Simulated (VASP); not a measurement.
Write the native input for VASP 6.6.1 that does the following.

| Item | Value |
| --- | --- |
| Task | single point |
| Functional | LDA |
| Potentials or basis | VASP PAW LDA potentials, release 64 (Sr_sv, Ir) |
| Cutoff | 500 eV |
| k mesh | 6 × 6 × 6 |
| Occupations | fermi-dirac, width 0.01 eV |
| Spin | no spin polarisation |
| Dipole correction | no |
| Further INCAR settings | ALGO = Normal; EDIFF = 1e-06; NBANDS = 37 |

The structure of SrIr2 lies in POSCAR:

```
SrIr2
1.0
    0.0000000000      3.9439392579      3.9439392579
    3.9439392579      0.0000000000      3.9439392579
    3.9439392579      3.9439392579      0.0000000000
Sr Ir
2 4
Direct
    0.0000000000      0.0000000000      0.0000000000
    0.2500000000      0.2500000000      0.2500000000
    0.6250000000      0.6250000000      0.6250000000
    0.1250000000      0.6250000000      0.6250000000
    0.6250000000      0.6250000000      0.1250000000
    0.6250000000      0.1250000000      0.6250000000
```

These files were run (other wordings do the same):

INCAR

```
SYSTEM = SrIr2
ALGO = Normal
EDIFF = 1E-6
ENCUT = 500
GGA = CA
GGA_COMPAT = .False.
ISIF = 2
ISMEAR = -1
LASPH = .True.
LCHARG = .True.
LELF = .True.
LREAL = .False.
LVHAR = .True.
LWAVE = .False.
NBANDS = 37
NELM = 120
PREC = Accurate
SIGMA = 0.01
```

KPOINTS

```
k-points
0
Gamma
  6 6 6
  0 0 0
```

Potentials or basis: VASP PAW LDA potentials, release 64 (Sr_sv, Ir).

The run is started by

```sh
$ cat potpaw_LDA.64/Sr_sv/POTCAR potpaw_LDA.64/Ir/POTCAR > POTCAR
$ mpirun -np 1 vasp_std > vasp.out
```

Results of the run:

The pressure is -15.3 GPa and the band gap on the k mesh is zero (bands 28 and 29 overlap by 1.18 eV).

Caveat: the cell stands under tension; spin-orbit coupling is left out, which moves the levels of the heavy elements.

Run time: 110 s on 1 thread of Intel(R) Xeon(R) Processor (Emerald Rapids), on a shared host, peak memory 0.24 GiB.
